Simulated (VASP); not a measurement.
# BaZrO3 (Pm-3m) in VASP: further runs

The runs below take BaZrO3 through single point, relaxation of cell and atoms, with PBE+D3(BJ).

All numbers are computed with VASP 6.6.1; they aren't measurements. Logs are shortened: lines on timing, memory, paths and dates and some standing lists are left out, and cuts for length are marked.

## (1) The cell of the first run

Symmetry: Pm-3m, No. 221, cubic system. The conventional cell has a = 4.203 Å, b = 4.203 Å, c = 4.203 Å, α = 90.00°, β = 90.00°, γ = 90.00°. Ba (site symmetry m-3m) has 12 O at 2.97 Å and 8 Zr at 3.64 Å within 3.9 Å. Within 2.8 Å of Zr (site symmetry m-3m) lie 6 O at 2.10 Å. Within 2.8 Å of O (site symmetry 4/mmm) lie 2 Zr at 2.10 Å.

## (2) Single point, PBE+D3(BJ)

File INCAR:

```
SYSTEM = BaZrO3
PREC = Accurate
ENCUT = 600
EDIFF = 1E-6
ISMEAR = 0
SIGMA = 0.02
LREAL = .False.
LASPH = .True.
NELM = 120
ALGO = Normal
ISIF = 2
LWAVE = .False.
LCHARG = .False.
GGA = PE
IVDW = 12
NBANDS = 28
GGA_COMPAT = .False.
```

File KPOINTS:

```
regular mesh
0
Gamma
  6 6 6
  0 0 0
```

File POSCAR:

```
BaZrO3
1.0
    4.2028681589      0.0000000000      0.0000000000
    0.0000000000      4.2028681589      0.0000000000
    0.0000000000      0.0000000000      4.2028681589
Ba Zr O
1 1 3
Direct
    0.0000000000      0.0000000000      0.0000000000
    0.5000000000      0.5000000000      0.5000000000
    0.5000000000      0.5000000000      0.0000000000
    0.0000000000      0.5000000000      0.5000000000
    0.5000000000      0.0000000000      0.5000000000
```

Potentials or basis: VASP PAW PBE potentials, release 64 (Ba_sv, Zr_sv, O).

The run is started by

```
cat potpaw_PBE.64/Ba_sv/POTCAR potpaw_PBE.64/Zr_sv/POTCAR potpaw_PBE.64/O/POTCAR > POTCAR
mpirun -np 1 vasp_std > vasp.out
```

OUTCAR:

```text
SYSTEM = BaZrO3
   PREC = Accurate
   ENCUT = 600
   EDIFF = 1E-6
   ISMEAR = 0
   LREAL = .False.
   LASPH = .True.
   NELM = 120
   ISIF = 2
   GGA = PE
   IVDW = 12
 IVDW          = 12

 ion  position               nearest neighbor table
   1  0.000  0.000  0.000-   3 2.97   4 2.97   5 2.97   4 2.97   5 2.97   3 2.97   4 2.97   4 2.97
                             3 2.97   5 2.97   5 2.97   3 2.97   2 3.64   2 3.64   2 3.64   2 3.64
   2  0.500  0.500  0.500-   3 2.10   4 2.10   5 2.10   3 2.10   5 2.10   4 2.10   1 3.64   1 3.64
                             1 3.64   1 3.64   1 3.64   1 3.64   1 3.64   1 3.64
   3  0.500  0.500  0.000-   2 2.10   2 2.10   1 2.97   1 2.97   1 2.97   1 2.97
   4  0.000  0.500  0.500-   2 2.10   2 2.10   1 2.97   1 2.97   1 2.97   1 2.97
   5  0.500  0.000  0.500-   2 2.10   2 2.10   1 2.97   1 2.97   1 2.97   1 2.97

  LATTYP: Found a simple cubic cell.
 ALAT       =     4.2028681589

  Lattice vectors:

 A1 = (   4.2028681589,   0.0000000000,   0.0000000000)
 A2 = (   0.0000000000,   4.2028681589,   0.0000000000)
 A3 = (   0.0000000000,   0.0000000000,   4.2028681589)

Analysis of symmetry for initial positions (statically):
=====================================================================
 Subroutine PRICEL returns:
 Original cell was already a primitive cell.

 Routine SETGRP: Setting up the symmetry group for a
 simple cubic supercell.

 Subroutine GETGRP returns: Found 48 space group operations
 (whereof 48 operations were pure point group operations)
 out of a pool of 48 trial point group operations.

The static configuration has the point symmetry O_h .

Analysis of symmetry for dynamics (positions and initial velocities):
=====================================================================
 Subroutine PRICEL returns:
 Original cell was already a primitive cell.

 Routine SETGRP: Setting up the symmetry group for a
 simple cubic supercell.

 Subroutine GETGRP returns: Found 48 space group operations
 (whereof 48 operations were pure point group operations)
 out of a pool of 48 trial point group operations.

The dynamic configuration has the point symmetry O_h .

 Subroutine INISYM returns: Found 48 space group operations
 (whereof 48 operations are pure point group operations),
 and found     1 'primitive' translations

----------------------------------------------------------------------------------------

                                     Primitive cell

  volume of cell :      74.2399

[... 92 lines left out ...]
   NSW    =      0    number of steps for IOM
   IBRION =     -1    ionic relax: 0-MD 1-quasi-New 2-CG
   NFREE  =      0    steps in history (QN), initial steepest desc. (CG)
   ISIF   =      2    stress and relaxation
   ISYM   =      2    0-nonsym 1-usesym 2-fastsym
   POTIM  = 0.5000    time-step for ionic-motion
   TEBEG  =    0.0;   TEEND  =   0.0 temperature during run
   PSTRESS=    0.0 pullay stress
   NELECT =      40.0000    total number of electrons
   NUPDOWN=      -1.0000    fix difference up-down
   EMIN   =  10.00;   EMAX   =-10.00  energy-range for DOS
   EFERMI =   0.00;   METHOD = LEGACY
   ISMEAR =     0;   SIGMA  =   0.02  broadening in eV -4-tet -1-fermi 0-gaus
   EFERMI_NEDOS =   21; number of points for ismear=-14 and -15
   IALGO  =     38    algorithm
   IMIX   =      4    mixing-type and parameters
     AMIX     =   0.40;   BMIX     =  1.00
     AMIX_MAG =   1.60;   BMIX_MAG =  1.00
  volume/ion in A,a.u.               =      14.85       100.20
  Fermi-wavevector in a.u.,A,eV,Ry     =   1.332138  2.517375 24.144768  1.774590
  Thomas-Fermi vector in A             =   2.461095
   LORBIT       =      0    0 simple, 1 ext, 2 COOP (PROOUT), +10 PAW based schemes
   GGA     = PE    functional components
   LHFCALC =     F    Hartree Fock is set to
   AEXX    =    0.0000 exact exchange contribution
   IVDW    =    12    specifies the selected vdW correction
   LEPSILON=     F    determine dielectric tensor
   LRPA    =     F    only Hartree local field effects (RPA)
 non-spin polarized calculation
 Gauss-broadening in eV      SIGMA  =   0.02
  energy-cutoff  :      600.00
  volume of cell :       74.24
 maximum number of plane-waves:      2517
 NGX is ok and might be reduce to    36
   NGX = 17   NGY = 17   NGZ = 17

 number of electron      40.0000014 magnetization

 Free energy of the ion-electron system (eV)
  ---------------------------------------------------
  ext. energy  EPLUGINS =         0.00000000
  ---------------------------------------------------
  free energy    TOTEN  =       -41.71102935 eV

  energy without entropy =      -41.71102935  energy(sigma->0) =      -41.71102935

 E-fermi :   3.8393     XC(G=0): -10.7295

 val. band max:        3.7293837973   @ k =   0.5000   0.5000   0.5000
 cond. band min:       6.9012988584   @ k =   0.0000   0.0000   0.0000
 fundamental gap:      3.1719150610
 Fermi energy:         3.8392667606

 k-point     1 :       0.0000    0.0000    0.0000
  band No.  band energies     occupation
      1     -43.3414      2.00000
      2     -21.6109      2.00000
      3     -21.4917      2.00000
      4     -21.4917      2.00000
      5     -21.4917      2.00000
      6     -12.6279      2.00000
[... 609 lines left out ...]
     27      12.8197      0.00000
     28      12.8197      0.00000

------------------------ aborting loop because EDIFF is reached ----------------------------------------

 Edisp (eV)   -1.21885

 E8    (eV) :    -0.5709

  FORCE on cell =-STRESS in cart. coord.  units (eV):
  Direction    XX          YY          ZZ          XY          YZ          ZX
  --------------------------------------------------------------------------------------
  -------------------------------------------------------------------------------------
  Total       0.40134     0.40134     0.40134    -0.00000     0.00000    -0.00000
  in kB       8.66129     8.66129     8.66129    -0.00000     0.00000    -0.00000
  external pressure =        8.66 kB  Pullay stress =        0.00 kB

 VOLUME and BASIS-vectors are now :
 -----------------------------------------------------------------------------
  energy-cutoff  :      600.00
  volume of cell :       74.24
      direct lattice vectors                 reciprocal lattice vectors
     4.202868159  0.000000000  0.000000000     0.237932755  0.000000000  0.000000000
     0.000000000  4.202868159  0.000000000     0.000000000  0.237932755  0.000000000
     0.000000000  0.000000000  4.202868159     0.000000000  0.000000000  0.237932755

 POSITION                                       TOTAL-FORCE (eV/Angst)
 -----------------------------------------------------------------------------------
      0.00000      0.00000      0.00000         0.000000      0.000000      0.000000
      2.10143      2.10143      2.10143         0.000000      0.000000      0.000000
      2.10143      2.10143      0.00000         0.000000      0.000000      0.000000
      0.00000      2.10143      2.10143         0.000000      0.000000      0.000000
      2.10143      0.00000      2.10143         0.000000      0.000000      0.000000
 -----------------------------------------------------------------------------------
    total drift:                                0.000000      0.000000      0.000000

  FREE ENERGIE OF THE ION-ELECTRON SYSTEM (eV)
  ---------------------------------------------------
  free  energy   TOTEN  =       -42.9298795512 eV

  energy  without entropy=      -42.9298795512  energy(sigma->0) =      -42.92987955
```

OSZICAR:

```text
N       E                     dE             d eps       ncg     rms          rms(c)
DAV:   1     0.335197787675E+03    0.33520E+03   -0.23700E+04  1120   0.156E+03
DAV:   2    -0.267152097816E+02   -0.36191E+03   -0.34997E+03  1396   0.366E+02
DAV:   3    -0.486522989365E+02   -0.21937E+02   -0.21853E+02  1732   0.862E+01
DAV:   4    -0.492891921220E+02   -0.63689E+00   -0.63595E+00  1560   0.116E+01
DAV:   5    -0.493019692498E+02   -0.12777E-01   -0.12776E-01  1568   0.130E+00    0.284E+01
DAV:   6    -0.418031422035E+02    0.74988E+01   -0.38309E+01  1312   0.383E+01    0.126E+01
DAV:   7    -0.417250480415E+02    0.78094E-01   -0.28335E+00  1576   0.921E+00    0.762E+00
DAV:   8    -0.417144934750E+02    0.10555E-01   -0.37839E-01  1332   0.435E+00    0.727E-01
DAV:   9    -0.417097022651E+02    0.47912E-02   -0.67410E-02  1508   0.142E+00    0.528E-01
DAV:  10    -0.417114093442E+02   -0.17071E-02   -0.17437E-02  1540   0.107E+00    0.264E-01
DAV:  11    -0.417109647211E+02    0.44462E-03   -0.21737E-03  1404   0.374E-01    0.401E-02
DAV:  12    -0.417110306161E+02   -0.65895E-04   -0.20370E-04  1284   0.988E-02    0.442E-02
DAV:  13    -0.417110287141E+02    0.19021E-05   -0.35643E-05  1652   0.399E-02    0.696E-03
DAV:  14    -0.417110293502E+02   -0.63610E-06   -0.54740E-06  1292   0.178E-02
   1 F= -.42929880E+02 E0= -.42929880E+02  d E =-.121804E-16
```

Wall time 37 s (1 thread of Intel Xeon (Emerald Rapids), shared host); peak memory 0.25 GiB.

What came out:

| Property | Result |
| --- | --- |
| Free energy | -42.9299 eV |
| Pressure | 0.9 GPa |
| Band gap on the k mesh | 3.17 eV (least direct gap 3.41 eV) |
| Dispersion energy per atom | -0.244 eV |

Levels at points of the mesh, in eV from the valence-band top:
| k point | band 17 | band 18 | band 19 | band 20 | band 21 | band 22 | band 23 | band 24 |
| --- | --- | --- | --- | --- | --- | --- | --- | --- |
| (0.00, 0.00, 0.00) | -0.97 | -0.23 | -0.23 | -0.23 | 3.17 | 3.17 | 3.17 | 4.64 |
| (0.50, 0.00, 0.00) | -1.72 | -1.66 | -0.47 | -0.47 | 3.61 | 5.66 | 5.66 | 6.40 |
| (0.50, 0.50, 0.00) | -0.93 | -0.93 | -0.81 | -0.08 | 5.63 | 5.63 | 6.41 | 6.45 |
| (0.50, 0.50, 0.50) | -2.53 | 0.00 | 0.00 | 0.00 | 5.95 | 5.95 | 5.95 | 6.93 |

Caveat: spin-orbit coupling is left out, which moves the levels of the heavy elements. A k mesh can miss the band edges.

## (3) Relaxation of cell and atoms, PBE+D3(BJ)

This run uses another cell than the first one, of 14.82 Å³/atom.

File INCAR:

```
PREC     = Accurate       # precision mode
ENCUT    = 600            # plane-wave cutoff, eV
EDIFF    = 1E-7           # SCF threshold, eV
ISMEAR   = 0              # smearing method
SIGMA    = 0.02           # smearing width, eV
LREAL    = False          # projectors in reciprocal space
LASPH    = True           # aspherical terms in the spheres
NELM     = 120            # most SCF steps
ALGO     = Normal         # electronic algorithm
ISIF     = 3              # what is computed and relaxed
LWAVE    = False          # write WAVECAR
LCHARG   = False          # write CHGCAR
GGA      = PE             # functional
IVDW     = 12             # dispersion correction
IBRION   = 2              # ionic algorithm
NSW      = 100            # ionic steps
EDIFFG   = -0.002         # ionic threshold
GGA_COMPAT= False        
NELMIN   = 4
```

File KPOINTS:

```
Automatic mesh
0
Gamma
  6 6 6
```

Changes to POSCAR since step 2:

```diff
@@ -2,5 +2,5 @@
 1.0
-    4.2028681589      0.0000000000      0.0000000000
-    0.0000000000      4.2028681589      0.0000000000
-    0.0000000000      0.0000000000      4.2028681589
+    4.2000000000      0.0000000000      0.0000000000
+    0.0000000000      4.2000000000      0.0000000000
+    0.0000000000      0.0000000000      4.2000000000
 Ba Zr O
```

Potentials or basis: VASP PAW PBE potentials, release 64 (Ba_sv, Zr_sv, O).

The run is started by

```
cat potpaw_PBE.64/Ba_sv/POTCAR potpaw_PBE.64/Zr_sv/POTCAR potpaw_PBE.64/O/POTCAR > POTCAR
mpirun -np 1 vasp_std > vasp.out
```

OUTCAR:

```text
PREC = Accurate
   ENCUT = 600
   EDIFF = 1E-7
   ISMEAR = 0
   LREAL = False
   LASPH = True
   NELM = 120
   ISIF = 3
   GGA = PE
   IVDW = 12
   IBRION = 2
   NSW = 100
   EDIFFG = -0.002
   NELMIN = 4
 IVDW          = 12

 ion  position               nearest neighbor table
   1  0.000  0.000  0.000-   3 2.97   4 2.97   5 2.97   4 2.97   5 2.97   3 2.97   4 2.97   4 2.97
                             3 2.97   5 2.97   5 2.97   3 2.97   2 3.64   2 3.64   2 3.64   2 3.64
   2  0.500  0.500  0.500-   3 2.10   4 2.10   5 2.10   3 2.10   5 2.10   4 2.10   1 3.64   1 3.64
                             1 3.64   1 3.64   1 3.64   1 3.64   1 3.64   1 3.64
   3  0.500  0.500  0.000-   2 2.10   2 2.10   1 2.97   1 2.97   1 2.97   1 2.97
   4  0.000  0.500  0.500-   2 2.10   2 2.10   1 2.97   1 2.97   1 2.97   1 2.97
   5  0.500  0.000  0.500-   2 2.10   2 2.10   1 2.97   1 2.97   1 2.97   1 2.97

  LATTYP: Found a simple cubic cell.
 ALAT       =     4.2000000000

  Lattice vectors:

 A1 = (   4.2000000000,   0.0000000000,   0.0000000000)
 A2 = (   0.0000000000,   4.2000000000,   0.0000000000)
 A3 = (   0.0000000000,   0.0000000000,   4.2000000000)

Analysis of symmetry for initial positions (statically):
=====================================================================
 Subroutine PRICEL returns:
 Original cell was already a primitive cell.

 Routine SETGRP: Setting up the symmetry group for a
 simple cubic supercell.

 Subroutine GETGRP returns: Found 48 space group operations
 (whereof 48 operations were pure point group operations)
 out of a pool of 48 trial point group operations.

The static configuration has the point symmetry O_h .

Analysis of symmetry for dynamics (positions and initial velocities):
=====================================================================
 Subroutine PRICEL returns:
 Original cell was already a primitive cell.

 Routine SETGRP: Setting up the symmetry group for a
 simple cubic supercell.

 Subroutine GETGRP returns: Found 48 space group operations
 (whereof 48 operations were pure point group operations)
[... 100 lines left out ...]
   LASPH  =      T    aspherical Exc in radial PAW
   ENCUT  =  600.0 eV  44.10 Ry    6.64 a.u.   8.39  8.39  8.39*2*pi/ulx,y,z
   NELM   =    120;   NELMIN=  4; NELMDL= -5     # of ELM steps
   EDIFF  = 0.1E-06   stopping-criterion for ELM
   LREAL  =      F    real-space projection
   EDIFFG = -.2E-02   stopping-criterion for IOM
   NSW    =    100    number of steps for IOM
   IBRION =      2    ionic relax: 0-MD 1-quasi-New 2-CG
   NFREE  =      1    steps in history (QN), initial steepest desc. (CG)
   ISIF   =      3    stress and relaxation
   ISYM   =      2    0-nonsym 1-usesym 2-fastsym
   POTIM  = 0.5000    time-step for ionic-motion
   TEBEG  =    0.0;   TEEND  =   0.0 temperature during run
   PSTRESS=    0.0 pullay stress
   NELECT =      40.0000    total number of electrons
   NUPDOWN=      -1.0000    fix difference up-down
   EMIN   =  10.00;   EMAX   =-10.00  energy-range for DOS
   EFERMI =   0.00;   METHOD = LEGACY
   ISMEAR =     0;   SIGMA  =   0.02  broadening in eV -4-tet -1-fermi 0-gaus
   EFERMI_NEDOS =   21; number of points for ismear=-14 and -15
   IALGO  =     38    algorithm
   IMIX   =      4    mixing-type and parameters
     AMIX     =   0.40;   BMIX     =  1.00
     AMIX_MAG =   1.60;   BMIX_MAG =  1.00
  volume/ion in A,a.u.               =      14.82        99.99
  Fermi-wavevector in a.u.,A,eV,Ry     =   1.333047  2.519094 24.177756  1.777015
  Thomas-Fermi vector in A             =   2.461935
   LORBIT       =      0    0 simple, 1 ext, 2 COOP (PROOUT), +10 PAW based schemes
   GGA     = PE    functional components
   LHFCALC =     F    Hartree Fock is set to
   AEXX    =    0.0000 exact exchange contribution
   IVDW    =    12    specifies the selected vdW correction
   LEPSILON=     F    determine dielectric tensor
   LRPA    =     F    only Hartree local field effects (RPA)
 conjugate gradient relaxation of ions
 non-spin polarized calculation
 Gauss-broadening in eV      SIGMA  =   0.02
  energy-cutoff  :      600.00
  volume of cell :       74.09
 maximum number of plane-waves:      2517
 NGX is ok and might be reduce to    36
   NGX = 17   NGY = 17   NGZ = 17

--------------------------------------- Ionic step        1  -------------------------------------------

 number of electron      40.0000013 magnetization

 Free energy of the ion-electron system (eV)
  ---------------------------------------------------
  ext. energy  EPLUGINS =         0.00000000
  ---------------------------------------------------
  free energy    TOTEN  =       -41.70726612 eV

  energy without entropy =      -41.70726612  energy(sigma->0) =      -41.70726612

------------------------ aborting loop because EDIFF is reached ----------------------------------------

 Edisp (eV)   -1.22140

 E8    (eV) :    -0.5721
[... 77 lines left out ...]
--------------------------------------- Ionic step        3  -------------------------------------------

 number of electron      40.0000017 magnetization

 Free energy of the ion-electron system (eV)
  ---------------------------------------------------
  ext. energy  EPLUGINS =         0.00000000
  ---------------------------------------------------
  free energy    TOTEN  =       -41.71876283 eV

  energy without entropy =      -41.71876283  energy(sigma->0) =      -41.71876283

 E-fermi :   3.8602     XC(G=0): -10.7016

 val. band max:        3.6899106636   @ k =   0.5000   0.5000   0.5000
 cond. band min:       6.8500907171   @ k =   0.0000   0.0000   0.0000
 fundamental gap:      3.1601800535
 Fermi energy:         3.8602376189

 k-point     1 :       0.0000    0.0000    0.0000
  band No.  band energies     occupation
      1     -43.4148      2.00000
      2     -21.6665      2.00000
      3     -21.5576      2.00000
      4     -21.5576      2.00000
      5     -21.5576      2.00000
      6     -12.6577      2.00000
[... 565 lines left out ...]
  FREE ENERGIE OF THE ION-ELECTRON SYSTEM (eV)
  ---------------------------------------------------
  free  energy   TOTEN  =       -42.9307538588 eV

  energy  without entropy=      -42.9307538588  energy(sigma->0) =      -42.93075386

 reached required accuracy - stopping structural energy minimisation
```

CONTCAR:

```text
BaZrO3
   1.00000000000000
     4.2106211903829545   -0.0000000000000000    0.0000000000000000
     0.0000000000000000    4.2106211903829545   -0.0000000000000000
    -0.0000000000000000   -0.0000000000000000    4.2106211903829545
  Ba              Zr              O
     1     1     3
Direct
     0.0000000000000000    0.0000000000000000    0.0000000000000000
     0.5000000000000000    0.5000000000000000    0.5000000000000000
     0.5000000000000000    0.5000000000000000    0.0000000000000000
     0.0000000000000000    0.5000000000000000    0.5000000000000000
     0.5000000000000000    0.0000000000000000    0.5000000000000000

  0.00000000E+00  0.00000000E+00  0.00000000E+00
  0.00000000E+00  0.00000000E+00  0.00000000E+00
  0.00000000E+00  0.00000000E+00  0.00000000E+00
  0.00000000E+00  0.00000000E+00  0.00000000E+00
  0.00000000E+00  0.00000000E+00  0.00000000E+00
```

It took 98 s on 1 thread of Intel Xeon 8481C, shared host; peak memory 0.25 GiB.

Results:

```
Free energy                           : -42.9308 eV
Relaxed volume                        : 14.93 Å³/atom
Relaxed cell                          : a = 4.211 Å, b = 4.211 Å, c = 4.211 Å, α = 90.00°, β = 90.00°, γ = 90.00°
Space group after relaxing (to 0.1 Å) : Pm-3m (No. 221)
Energy gained by relaxing             : 0.4 meV/atom
Ionic steps                           : 3
Pressure after relaxing               : 0.0 GPa
Band gap on the k mesh                : 3.16 eV (least direct gap 3.40 eV)
Dispersion energy per atom            : -0.242 eV
```

Step by step:
| step | energy change (eV) | largest force (eV/Å) | pressure (GPa) | volume (Å³) |
| --- | --- | --- | --- | --- |
| 1 | 0.0000 | 0.0000 | 1.20 | 74.09 |
| 2 | 0.0005 | 0.0000 | -1.28 | 75.28 |
| 3 | -0.0021 | 0.0000 | 0.01 | 74.65 |

Final structure:
```xyz
5
Lattice="4.2106 0.0000 0.0000 0.0000 4.2106 0.0000 0.0000 0.0000 4.2106" Properties=species:S:1:pos:R:3 pbc="T T T"
Ba    0.0000    0.0000    0.0000
Zr    2.1053    2.1053    2.1053
O     2.1053    2.1053    0.0000
O     0.0000    2.1053    2.1053
O     2.1053    0.0000    2.1053
```

Caveat: spin-orbit coupling is left out, which moves the levels of the heavy elements. A k mesh can miss the band edges.

(Part 1 of 2 ends here.)
